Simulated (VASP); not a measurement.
# Mn2RuSe4 (P6/mmm) in VASP: a series of runs, part 2 of 2

VASP 6.6.1. The steps go on from the part before.

**4. Single point, PBE, collinear spin, ferromagnetic start**

This run uses another cell than the first one, of 35.34 Å³/atom.

INCAR

```
PREC = Accurate
ENCUT = 520
EDIFF = 1E-7
ISMEAR = 0
SIGMA = 0.15
LREAL = F
LASPH = T
NELM = 150
ALGO = Normal
ISIF = 2
LWAVE = F
LCHARG = F
ISPIN = 2
MAGMOM = 4 4 1 0 0 0 0
LORBIT = 11
LMAXMIX = 4
GGA = PE
NBANDS = 45
```

KPOINTS

```
Automatic mesh
0
Gamma
  2 2 3
```

POSCAR

```
Mn2RuSe4
1.0
    7.9240707356     -0.0000000037      0.0000000000
   -3.9620353646      6.8624465603      0.0000000000
    0.0000000000      0.0000000000      4.5497977069
Mn Ru Se
2 1 4
Direct
    0.3333333333      0.6666666667      0.5000000000
    0.6666666667      0.3333333333      0.5000000000
    0.0000000000      0.0000000000      0.5000000000
    0.5000000000      0.0000000000      0.5000000000
    0.0000000000      0.5000000000      0.5000000000
    0.5000000000      0.5000000000      0.5000000000
    0.0000000000      0.0000000000      0.0000000000
```

Potentials or basis: VASP PAW PBE potentials, release 64 (Mn_pv, Ru_pv, Se).

Command:

```bash
$ cat potpaw_PBE.64/Mn_pv/POTCAR potpaw_PBE.64/Ru_pv/POTCAR potpaw_PBE.64/Se/POTCAR > POTCAR
$ mpirun -np 1 vasp_std > vasp.out
```

OUTCAR:

```text
PREC = Accurate
   ENCUT = 520
   EDIFF = 1E-7
   ISMEAR = 0
   LREAL = F
   LASPH = T
   NELM = 150
   ISIF = 2
   ISPIN = 2
   LORBIT = 11
   GGA = PE

 ion  position               nearest neighbor table
   1  0.333  0.667  0.500-   5 2.29   4 2.29   6 2.29
   2  0.667  0.333  0.500-   5 2.29   4 2.29   6 2.29
   3  0.000  0.000  0.500-   7 2.27   7 2.27
   4  0.500  0.000  0.500-   1 2.29   2 2.29
   5  0.000  0.500  0.500-   1 2.29   2 2.29
   6  0.500  0.500  0.500-   1 2.29   2 2.29
   7  0.000  0.000  0.000-   3 2.27   3 2.27

  LATTYP: Found a hexagonal cell.
 ALAT       =     7.9240707356
[... 596 lines left out ...]
      0.00000      4.57496      2.27490         0.000000     -0.000000      0.000000
      3.96204      2.28748      2.27490        -0.000000      0.000000     -0.000000
      0.00000      0.00000      2.27490        -0.000000      0.000000      0.000000
      3.96204     -0.00000      2.27490        -0.000000      0.000000      0.000000
     -1.98102      3.43122      2.27490        -0.000000      0.000000      0.000000
      1.98102      3.43122      2.27490        -0.000000      0.000000      0.000000
      0.00000      0.00000      0.00000        -0.000000      0.000000      0.000000
 -----------------------------------------------------------------------------------
    total drift:                                0.000000     -0.000000      0.000000

  FREE ENERGIE OF THE ION-ELECTRON SYSTEM (eV)
  ---------------------------------------------------
  free  energy   TOTEN  =       -37.4898927291 eV

  energy  without entropy=      -37.4222674315  energy(sigma->0) =      -37.45608008

 total charge

# of ion       s       p       d       tot
------------------------------------------
    1        0.304   6.239   4.989  11.532
    2        0.304   6.239   4.989  11.532
    3        0.244   6.145   6.055  12.444
    4        1.454   2.384   0.027   3.865
    5        1.454   2.384   0.027   3.865
    6        1.454   2.384   0.027   3.865
    7        1.467   2.320   0.073   3.860
--------------------------------------------------
tot          6.679  28.096  16.187  50.962

 magnetization (x)

# of ion       s       p       d       tot
------------------------------------------
    1        0.058   0.038   3.703   3.799
    2        0.058   0.038   3.703   3.799
    3        0.053   0.006   0.832   0.891
    4        0.005  -0.051   0.018  -0.028
    5        0.005  -0.051   0.018  -0.028
    6        0.005  -0.051   0.018  -0.028
    7       -0.002  -0.050  -0.001  -0.053
--------------------------------------------------
tot          0.182  -0.122   8.292   8.351
```

OSZICAR:

```text
N       E                     dE             d eps       ncg     rms          rms(c)
DAV:   1     0.567509287879E+03    0.56751E+03   -0.32532E+04   832   0.128E+03
DAV:   2     0.535984083451E+01   -0.56215E+03   -0.53477E+03   816   0.331E+02
[... 14 lines left out ...]
DAV:  17    -0.374898052959E+02    0.54781E-04   -0.48104E-04   758   0.103E-01    0.915E-02
DAV:  18    -0.374898581845E+02   -0.52889E-04   -0.17286E-04   819   0.506E-02    0.435E-02
DAV:  19    -0.374898891307E+02   -0.30946E-04   -0.39160E-05   798   0.269E-02    0.194E-02
DAV:  20    -0.374898924346E+02   -0.33039E-05   -0.52394E-06   821   0.118E-02    0.101E-02
DAV:  21    -0.374898926328E+02   -0.19812E-06   -0.28199E-06   763   0.640E-03    0.566E-03
DAV:  22    -0.374898927291E+02   -0.96356E-07   -0.76780E-07   683   0.347E-03
   1 F= -.37489893E+02 E0= -.37456080E+02  d E =-.676253E-01  mag=     9.3020
```

stdout:

```text
POSCAR found type information on POSCAR MnRuSe
 POSCAR found :  3 types and       7 ions
 scaLAPACK will be used
 LDA part: xc-table for (Slater+PW92), standard interpolation
 POSCAR, INCAR and KPOINTS ok, starting setup
 FFT: planning ... GRIDC
 FFT: planning ... GRID_SOFT
 FFT: planning ... GRID
 WAVECAR not read
 entering main loop
```

It took 81 s on 1 thread of AMD EPYC 9R45 (Zen 5), shared host; peak memory 0.44 GiB.

What came out:

```yaml
Free_energy: -37.4899 eV
Pressure: 0.3 GPa
Net_moment: 9.30 μB per cell
Site_moments: Mn +3.80; Ru +0.89; Se -0.03, -0.05 (each value once) μB
Valence_electrons_inside_the_program's_atomic_spheres: Mn 11.53; Ru 12.44; Se 3.87, 3.86 (each value once)
```

Levels at points of the mesh, in eV from the Fermi level:
Spin up:
| k point | band 33 | band 34 | band 35 | band 36 | band 37 | band 38 | band 39 | band 40 |
| --- | --- | --- | --- | --- | --- | --- | --- | --- |
| (0.00, 0.00, 0.00) | -1.34 | -0.99 | -0.99 | -0.69 | 0.01 | 0.01 | 0.98 | 0.98 |
| (0.50, 0.00, 0.00) | -1.03 | -1.02 | -0.79 | -0.55 | -0.49 | -0.12 | 0.02 | 0.38 |
Spin down:
| k point | band 24 | band 25 | band 26 | band 27 | band 28 | band 29 | band 30 | band 31 | band 32 | band 33 |
| --- | --- | --- | --- | --- | --- | --- | --- | --- | --- | --- |
| (0.00, 0.00, 0.00) | -1.35 | -1.35 | -1.31 | -0.76 | -0.75 | -0.27 | -0.27 | 0.47 | 0.47 | 0.63 |
| (0.50, 0.00, 0.00) | -1.55 | -1.47 | -1.31 | -1.22 | -0.46 | -0.12 | 0.09 | 0.65 | 0.69 | 0.76 |

Caveat: the k points lie up to 0.46 Å⁻¹ apart; semilocal functionals often make such compounds metallic where correlation or magnetic order opens a gap, which also shifts bond lengths; the run started ferromagnetic, and an antiferromagnetic order may lie lower in energy. With open d or f shells a metallic result of PBE can be an artefact of self-interaction; +U or a hybrid may open a gap.

**5. Single point, PBE, collinear spin, ferromagnetic start**

This run uses another cell than the first one, of 36.28 Å³/atom.

INCAR

```
SYSTEM = Mn2RuSe4
PREC = Accurate
ENCUT = 520
EDIFF = 1E-7
ISMEAR = 0
SIGMA = 0.15
LREAL = .FALSE.
LASPH = .TRUE.
NELM = 150
ALGO = Normal
ISIF = 2
LWAVE = .FALSE.
LCHARG = .FALSE.
ISPIN = 2
MAGMOM = 4 4 1 0 0 0 0
LORBIT = 11
LMAXMIX = 4
GGA = PE
NBANDS = 45
```

KPOINTS

```
Automatic mesh
0
G
  2 2 3
  0 0 0
```

POSCAR

```
Mn2RuSe4
1.0
    8.0309847685      0.0000000000      0.0000000000
   -4.0154923843      6.9550368270      0.0000000000
    0.0000000000      0.0000000000      4.5469797520
Mn Ru Se
2 1 4
Direct
    0.3333333333      0.6666666667      0.5000000000
    0.6666666667      0.3333333333      0.5000000000
    0.0000000000      0.0000000000      0.0000000000
    0.5000000000      0.0000000000      0.5000000000
    0.0000000000      0.5000000000      0.5000000000
    0.5000000000      0.5000000000      0.5000000000
    0.0000000000      0.0000000000      0.5000000000
```

Command:

```bash
$ cat potpaw_PBE.64/Mn_pv/POTCAR potpaw_PBE.64/Ru_pv/POTCAR potpaw_PBE.64/Se/POTCAR > POTCAR
$ mpirun -np 1 vasp_std > vasp.out
```

It took 2 min on 1 thread of AMD EPYC 9R45 (Zen 5), shared host; peak memory 0.43 GiB.

Results (log left out):

- Free energy: -37.0348 eV
- Pressure: 0.2 GPa
- Band gap on the k mesh: zero (filled and empty bands overlap)
- Net moment: 9.97 μB per cell
- Site moments: Mn +3.84; Ru +1.42; Se -0.05, -0.08 (each value once) μB
- Valence electrons inside the program's atomic spheres: Mn 11.48; Ru 12.45; Se 3.85

Stress tensor (GPa, compression positive):
```
0.25 0.00 0.00
0.00 0.25 0.00
0.00 0.00 0.08
```

Levels at points of the mesh, in eV from the Fermi level:
Spin up:
```
           k point  band 32  band 33  band 34  band 35  band 36  band 37  band 38  band 39  band 40  band 41
(0.00, 0.00, 0.00)    -1.38    -1.36    -1.36    -1.30    -0.49     0.12     0.12     1.10     1.10     2.05
(0.50, 0.00, 0.00)    -1.51    -1.36    -1.23    -0.85    -0.40    -0.19    -0.19     0.12     0.40     3.13
```
Spin down:
```
           k point  band 23  band 24  band 25  band 26  band 27  band 28  band 29  band 30  band 31  band 32
(0.00, 0.00, 0.00)    -1.23    -1.16    -1.16    -1.14    -0.54    -0.48    -0.08    -0.08     0.60     0.60
(0.50, 0.00, 0.00)    -1.37    -1.29    -1.19    -1.13    -1.09    -0.27    -0.03     0.05     0.78     0.83
```

Caveat: the k points lie up to 0.46 Å⁻¹ apart, too coarse for converged energies and pressures of a metal; semilocal functionals often make such compounds metallic where correlation or magnetic order opens a gap, which also shifts bond lengths; the run started ferromagnetic, and an antiferromagnetic order may lie lower in energy. With open d or f shells a metallic result of PBE can be an artefact of self-interaction; +U or a hybrid may open a gap.

**6. Summary**

| task | cell | k mesh | cutoff (eV) | gap on the mesh (eV) | pressure (GPa) | moment (μB) |
| --- | --- | --- | --- | --- | --- | --- |
| single point | a = 5.740, b = 5.740, c = 8.880 Å, angles 90.0, 90.0, 120.0°, 7 atoms, atomic positions A | 3 × 3 × 2 | 520 | none | 0.3 | 4.64 |
| relaxation of cell and atoms | relaxed from a = 6.195, b = 6.195, c = 4.544 Å, angles 90.0, 90.0, 120.0°, 7 atoms, atomic positions B | 2 × 2 × 3 | 600 | none | 0.0 | 9.31 |
| single point | a = 7.924, b = 7.924, c = 4.550 Å, angles 90.0, 90.0, 120.0°, 7 atoms, atomic positions B | 2 × 2 × 3 | 520 | none | 0.3 | 9.30 |
| single point | a = 8.031, b = 8.031, c = 4.547 Å, angles 90.0, 90.0, 120.0°, 7 atoms, atomic positions C | 2 × 2 × 3 | 520 | none | 0.2 | 9.97 |

Alike in all rows: level PBE; potentials or basis VASP PAW PBE potentials, release 64 (Mn_pv, Ru_pv, Se); spin collinear, ferromagnetic start; smearing gaussian 0.15 eV.

Caveats: all runs use coarse meshes; semilocal functionals often make such compounds metallic where correlation or magnetic order opens a gap, which also shifts bond lengths; the run started ferromagnetic, and an antiferromagnetic order may lie lower in energy; atoms lie so close that the PAW spheres overlap strongly, which falsifies energies and pressures (at least some runs); the volume moved by over 15 % at a fixed basis, so the end points are rough (at least some runs).

Total energies depend on the potentials used, so only differences within one code and one set of settings carry meaning.
